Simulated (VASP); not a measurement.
Runs of VASP 6.6.1 on Ac. The structure is that of space group Fm-3m (No. 225), or close to it. The cells are those of the table. 

| level | spin | U | cell | k mesh | smearing | gap on the mesh (eV) | pressure (GPa) |
| --- | --- | --- | --- | --- | --- | --- | --- |
| revPBE+D3(BJ) | non-collinear, zero start, SOC | - | a = 3.805 Å, angles 60.0°, 1 atom | 7 × 7 × 7 | methfessel-paxton 0.05 eV | - | 1.3 |
| PBE | off | - | a = 3.805 Å, angles 60.0°, 1 atom | 9 × 9 × 9 | fermi-dirac 0.05 eV | none | 4.8 |
| PBE | off | - | a = 3.755 Å, angles 60.0°, 1 atom | 9 × 9 × 9 | fermi-dirac 0.05 eV | none | (a) |
| PBE+U | off | Ac f U = 6.0 eV | a = 3.755 Å, angles 60.0°, 1 atom | 9 × 9 × 9 | fermi-dirac 0.05 eV | none | 8.3 |
| PBE | off | - | a = 3.705 Å, angles 60.0°, 1 atom | 9 × 9 × 9 | fermi-dirac 0.05 eV | none | (b) |

Alike in all rows: task single point; potentials or basis VASP PAW PBE potentials, release 64 (Ac); cutoff (eV) 500.

Fill in the values left out.

(a) 6.3; (b) 8.1.

Caveats: the cell stands under pressure (at least some runs); spin-orbit coupling is left out, which moves the levels of the heavy elements (at least some runs); the PAW data sets were made with another functional, which shifts forces and pressure a little (at least some runs); U without spin polarisation on a metal has little footing (at least some runs); the U is typed as a test and isn't derived for this compound (at least some runs).

A k mesh can miss the band edges, and rows without SOC leave out spin-orbit coupling on Ac.

A gap of «none» marks levels without a gap at the run's occupations.

Wall times: PBE single point (3 runs), 8.4 to 8.7 s each on one MPI rank of AMD EPYC 9R45 (Zen 5); PBE+U single point, 16 s on one MPI rank of Intel Xeon Platinum 8259CL (Skylake/Cascade Lake); revPBE+D3(BJ) single point with spin-orbit coupling, 58 s on one MPI rank of Intel Xeon Platinum 8259CL (Skylake/Cascade Lake). Launch command of the longest: `mpirun -np 1 vasp_ncl > vasp.out`. The times give a sense of scale, and aren't a controlled comparison. The hosts were shared with other jobs.
